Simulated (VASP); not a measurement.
Set up this calculation in VASP 6.6.1, as the native input.

```yaml
Task: relaxation of cell and atoms
Functional: PBE
Potentials_or_basis: VASP PAW PBE potentials, release 64 (Mg, Re)
Cutoff: 600 eV
k_mesh: 6 × 6 × 5
Occupations: gaussian, width 0.2 eV
Spin: no spin polarisation
Dipole_correction: no
Further_INCAR_settings: ALGO = Normal; EDIFF = 1e-07; IBRION = 2; EDIFFG = -0.08; NSW = 36; ISIF = 3
```

The structure of MgRe lies in POSCAR:

```
MgRe
1.0
    3.5934211600      0.0000000000      0.0000000000
   -1.7967105800      3.1119940100      0.0000000000
    0.0000000000      0.0000000000      3.7306002300
Mg Re
1 1
Direct
    0.3333333300      0.6666666700      0.3704598800
    0.6666666700      0.3333333300      0.5511932700
```

The cell was generated, and may not be a known phase.

The input as run:

INCAR

```
  PREC = Accurate
  ENCUT = 600
  EDIFF = 1E-7
  ISMEAR = 0
  SIGMA = 0.2
  LREAL = F
  LASPH = T
  NELM = 120
  ALGO = Normal
  ISIF = 3
  LWAVE = F
  LCHARG = F
  GGA = PE
  IBRION = 2
  NSW = 36
  EDIFFG = -0.08
  GGA_COMPAT = F
  NELMIN = 4
```

KPOINTS

```
Automatic mesh
0
Gamma
  6 6 5
```

Potentials or basis: VASP PAW PBE potentials, release 64 (Mg, Re).

Command:

```console
$ cat potpaw_PBE.64/Mg/POTCAR potpaw_PBE.64/Re/POTCAR > POTCAR
$ mpirun -np 1 vasp_std > vasp.out
```

Results of the run:

```yaml
Relaxed_volume: 21.27 Å³/atom
Relaxed_cell: a = 4.420 Å, b = 4.420 Å, c = 2.514 Å, α = 90.00°, β = 90.00°, γ = 120.00°
Space_group_after_relaxing_to_0.1_Å: P-6m2 (No. 187)
Energy_gained_by_relaxing: 2806.0 meV/atom
Ionic_steps: 15
Pressure_after_relaxing: 0.0 GPa
Largest_force_after_relaxing: 0.054 eV/Å
Band_gap_on_the_k_mesh: zero (an odd number of electrons rules out a gap without spin polarisation)
```

Caveat: a cell axis changed by over 15 % at a fixed basis, so the end point is rough; spin-orbit coupling is left out, which moves the levels of the heavy elements; the relaxation stopped at a loose force limit of 0.08 eV/Å, so its end isn't a converged minimum.

Wall time 91 s on 1 thread of Intel Xeon 8481C, with other jobs on the host, peak memory 0.19 GiB.
